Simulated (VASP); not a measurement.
# Li (P6_3/mmc) in VASP: elastic constants with LDA

Aim: the elastic constants of Li with LDA.

Everything below comes from runs of VASP 6.6.1. Logs are shortened: lines on timing, memory, paths and dates and some standing lists are left out, and cuts for length are marked.

### 1 The cell of the first run

It takes space group P6_3/mmc (No. 194, hexagonal). Conventional cell: a = 2.992 Å, b = 2.992 Å, c = 4.897 Å, α = 90.00°, β = 90.00°, γ = 120.00°. Within 3.9 Å of Li (site symmetry -6m2) lie 12 Li at 2.99 to 3.00 Å.

This isn't the form of Li at room conditions, which is bcc.

### 2 Elastic constants, LDA

The input, INCAR:

```
SYSTEM = Li
ALGO     = Normal         ! electronic algorithm
EDIFF    = 1E-8           ! SCF threshold, eV
ENCUT    = 600            ! plane-wave cutoff, eV
IBRION   = 6              ! ionic algorithm
ISIF     = 3              ! what is computed and relaxed
ISMEAR   = 1              ! smearing method
LASPH    = .TRUE.         ! aspherical terms in the spheres
LCHARG   = .TRUE.         ! write CHGCAR
LREAL    = .FALSE.        ! projectors in reciprocal space
LWAVE    = .FALSE.        ! write WAVECAR
NBANDS   = 10             ! bands
NELM     = 80             ! most SCF steps
NFREE    = 2            
NSW      = 1              ! ionic steps
POTIM    = 0.015          ! step
PREC     = Accurate       ! precision mode
SIGMA    = 0.05           ! smearing width, eV
```

The input, KPOINTS:

```
k-points
0
G
  16 16 8
  0 0 0
```

The input, POSCAR:

```
Li
1.0
    2.9915266495      0.0000000000      0.0000000000
   -1.4957633247      2.5907380745      0.0000000000
    0.0000000000      0.0000000000      4.8972519777
Li
2
Direct
    0.3333333333      0.6666666667      0.2500000000
    0.6666666667      0.3333333333      0.7500000000
```

Potentials or basis: VASP PAW LDA potentials, release 64 (Li_sv).

On the command line:

```sh
> cat potpaw_LDA.64/Li_sv/POTCAR > POTCAR
> mpirun -np 1 vasp_std > vasp.out
```

OUTCAR:

```text
SYSTEM = Li
   EDIFF = 1E-8
   ENCUT = 600
   IBRION = 6
   ISIF = 3
   ISMEAR = 1
   LASPH = .TRUE.
   LREAL = .FALSE.
   NELM = 80
   NFREE = 2
   NSW = 1
   POTIM = 0.015
   PREC = Accurate

 ion  position               nearest neighbor table
   1  0.333  0.667  0.250-
   2  0.667  0.333  0.750-

  LATTYP: Found a hexagonal cell.
 ALAT       =     2.9915266495
 C/A-ratio  =     1.6370410668

  Lattice vectors:

 A1 = (   2.9915266495,   0.0000000000,   0.0000000000)
 A2 = (  -1.4957633247,   2.5907380745,   0.0000000000)
 A3 = (   0.0000000000,   0.0000000000,   4.8972519777)

Analysis of symmetry for initial positions (statically):
=====================================================================
 Subroutine PRICEL returns:
 Original cell was already a primitive cell.

 Routine SETGRP: Setting up the symmetry group for a
 hexagonal supercell.

 Subroutine GETGRP returns: Found 24 space group operations
 (whereof 12 operations were pure point group operations)
 out of a pool of 24 trial point group operations.

The static configuration has the point symmetry D_3d.
 The point group associated with its full space group is D_6h.

Analysis of symmetry for dynamics (positions and initial velocities):
=====================================================================
 Subroutine PRICEL returns:
 Original cell was already a primitive cell.

 Routine SETGRP: Setting up the symmetry group for a
 hexagonal supercell.

 Subroutine GETGRP returns: Found 24 space group operations
 (whereof 12 operations were pure point group operations)
 out of a pool of 24 trial point group operations.

The dynamic configuration has the point symmetry D_3d.
[... 653 lines left out ...]
      4       3.8616      0.00000
      5       4.0674      0.00000
      6       5.8867      0.00000
      7       8.0786      0.00000
      8      10.4404      0.00000
      9      12.2809      0.00000
     10      12.6999      0.00000

 [... further k-points ...]

------------------------ aborting loop because EDIFF is reached ----------------------------------------

  FORCE on cell =-STRESS in cart. coord.  units (eV):
  Direction    XX          YY          ZZ          XY          YZ          ZX
  --------------------------------------------------------------------------------------
  -------------------------------------------------------------------------------------
  Total       -0.0383327     -0.0383327     -0.0277439     -0.0000000      0.0000000      0.0000000
  in kB       -1.6181216     -1.6181216     -1.1711422     -0.0000000      0.0000000      0.0000000
  external PRESSURE =      -1.4691285 kB  Pullay stress =       0.0000000 kB
[... 17 lines left out ...]
  FREE ENERGIE OF THE ION-ELECTRON SYSTEM (eV)
  ---------------------------------------------------
  free  energy   TOTEN  =        -4.0935052213 eV

  energy  without entropy=       -4.0934643544  energy(sigma->0) =       -4.09349160

 INTERNAL STRAIN TENSORS FROM STRAINED CELLS
 ============================================

 INTERNAL STRAIN TENSOR FOR ION    1 for displacements in x,y,z  (eV/Angst):
          X           Y           Z          XY          YZ          ZX
  --------------------------------------------------------------------------------
  x    -0.00000     0.00000     0.00000    -0.51099    -0.00000     0.00000
  y    -0.52118     0.51532     0.00000     0.00002    -0.00006     0.00005
  z     0.00000    -0.00000     0.00000     0.00000     0.00423     0.00000

 INTERNAL STRAIN TENSORS FROM DISPLACED ATOMS
 ============================================

 INTERNAL STRAIN TENSOR FOR ION    1 for displacements in x,y,z  (eV/Angst):
          X           Y           Z          XY          YZ          ZX
  --------------------------------------------------------------------------------
  x    -0.00000     0.00000    -0.00000    -0.56677     0.00000     0.00000
  y    -0.56677     0.56677     0.00000     0.00000     0.00000     0.00000
  z     0.00000    -0.00000    -0.00000    -0.00000    -0.00000    -0.00000

 INTERNAL STRAIN TENSOR FOR ION    2 for displacements in x,y,z  (eV/Angst):
          X           Y           Z          XY          YZ          ZX
  --------------------------------------------------------------------------------
  x     0.00000    -0.00000     0.00000     0.56677     0.00000     0.00000
  y     0.56677    -0.56677     0.00000    -0.00000     0.00000     0.00000
  z    -0.00000     0.00000     0.00000     0.00000     0.00000     0.00000

 Eigenvectors and eigenvalues of the dynamical matrix
 ----------------------------------------------------

   1 f  =    9.639811 THz    60.568716 2PiTHz  321.549467 cm-1    39.867035 meV
             X         Y         Z           dx          dy          dz
     -0.000000  1.727159  1.224313     0.000000   -0.000000   -0.707107
      1.495763  0.863579  3.672939    -0.000000    0.000000    0.707107
[... 16 lines left out ...]
   5 f  =    0.000000 THz     0.000000 2PiTHz    0.000003 cm-1     0.000000 meV
             X         Y         Z           dx          dy          dz
     -0.000000  1.727159  1.224313    -0.006982    0.610829    0.356145
      1.495763  0.863579  3.672939    -0.006982    0.610829    0.356145

   6 f/i=    0.000000 THz     0.000000 2PiTHz    0.000001 cm-1     0.000000 meV
             X         Y         Z           dx          dy          dz
     -0.000000  1.727159  1.224313     0.707063    0.007862    0.000377
      1.495763  0.863579  3.672939     0.707063    0.007862    0.000377

--------------------------------------------------------------------------------------------------------

 ELASTIC MODULI CONTR FROM IONIC RELAXATION (kBar)
 Direction    XX          YY          ZZ          XY          YZ          ZX
 --------------------------------------------------------------------------------
 XX         -61.7994     61.7994     -0.0000     -0.0000      0.0000      0.0000
 YY          61.7994    -61.7994     -0.0000     -0.0000     -0.0000     -0.0000
 ZZ          -0.0000     -0.0000     -0.0000     -0.0000     -0.0000     -0.0000
 XY          -0.0000     -0.0000     -0.0000    -61.7994     -0.0000     -0.0000
 YZ           0.0000     -0.0000     -0.0000     -0.0000     -0.0000     -0.0000
 ZX           0.0000     -0.0000     -0.0000     -0.0000     -0.0000     -0.0000
 --------------------------------------------------------------------------------

 TOTAL ELASTIC MODULI (kBar)
 Direction    XX          YY          ZZ          XY          YZ          ZX
 --------------------------------------------------------------------------------
 XX         247.8762    148.2147     25.2401      0.0000     -0.0000      0.0000
 YY         148.2147    247.8762     25.2401      0.0000     -0.0000     -0.0000
 ZZ          25.2401     25.2401    381.0799      0.0000     -0.0000     -0.0000
 XY           0.0000      0.0000      0.0000     49.8307     -0.0000     -0.0000
 YZ           0.0000     -0.0000     -0.0000     -0.0000     59.5412      0.0000
 ZX           0.0000     -0.0000     -0.0000     -0.0000      0.0000     59.5412
 --------------------------------------------------------------------------------
```

OSZICAR:

```text
N       E                     dE             d eps       ncg     rms          rms(c)
DAV:   1     0.184699799662E+02    0.18470E+02   -0.33864E+03  3000   0.623E+02
DAV:   2    -0.129084439127E+01   -0.19761E+02   -0.19129E+02  3782   0.116E+02
DAV:   3    -0.403118251223E+01   -0.27403E+01   -0.27253E+01  4876   0.339E+01
[... 159 lines left out ...]
DAV:   2    -0.409359314510E+01   -0.52911E-04   -0.54439E-03  4536   0.642E-01    0.254E-02
DAV:   3    -0.409350521854E+01    0.87927E-04   -0.54331E-04  5356   0.823E-02    0.407E-03
DAV:   4    -0.409350527310E+01   -0.54560E-07   -0.43171E-06  5252   0.123E-02    0.273E-03
DAV:   5    -0.409350522032E+01    0.52785E-07   -0.17113E-07  5710   0.345E-03    0.600E-04
DAV:   6    -0.409350522134E+01   -0.10265E-08   -0.51860E-09  4946   0.656E-04
  17 F= -.40935052E+01 E0= -.40934916E+01  d E =-.408670E-04
```

It took 23 min on 1 thread of Intel Xeon 8259CL, shared host; peak memory 0.53 GiB.

What came out:

| Quantity | Value |
| --- | --- |
| Voigt bulk modulus | 14 GPa |
| Highest phonon frequency at Γ | 322 cm⁻¹ |

Phonon frequencies in cm⁻¹ (negative: imaginary):
| q point | frequencies |
| --- | --- |
| (0.000, 0.000, 0.000) | 0 0 0 130 130 322 |

Elastic tensor in Voigt notation (GPa, in the Cartesian axes of the cell as first typed):
```
25 15  2  0  0  0
15 25  2  0  0  0
 2  2 38  0  0  0
 0  0  0  6  0  0
 0  0  0  0  6  0
 0  0  0  0  0  5
```

Clamped-ion elastic tensor (GPa):
```
31  8  2  0  0  0
 8 31  2  0  0  0
 2  2 38  0  0  0
 0  0  0  6  0  0
 0  0  0  0  6  0
 0  0  0  0  0 11
```

Pressure term: the cell is under a tension of 0.15 GPa (a pressure of −0.15 GPa), the mean of the first three numbers on OUTCAR's first "in kB" line. That line isn't among those quoted here. By convention, VASP's IBRION = 6 tables give the curvature of the energy in logarithmic strain, while the moduli and stability follow from the slopes of stress against strain. In a stressed cell the two differ by the pressure in the nine constants of the upper-left block (C11, C12, …, C33). So 0.15 GPa was taken from those nine, and the others, such as C44, are unchanged. The table in the OUTCAR excerpt is as VASP printed it.

Caveat: the cutoff is under 1.25 times the usual one of these potentials, so pressure, stress and relaxed cells hold a basis-set (Pulay) error.
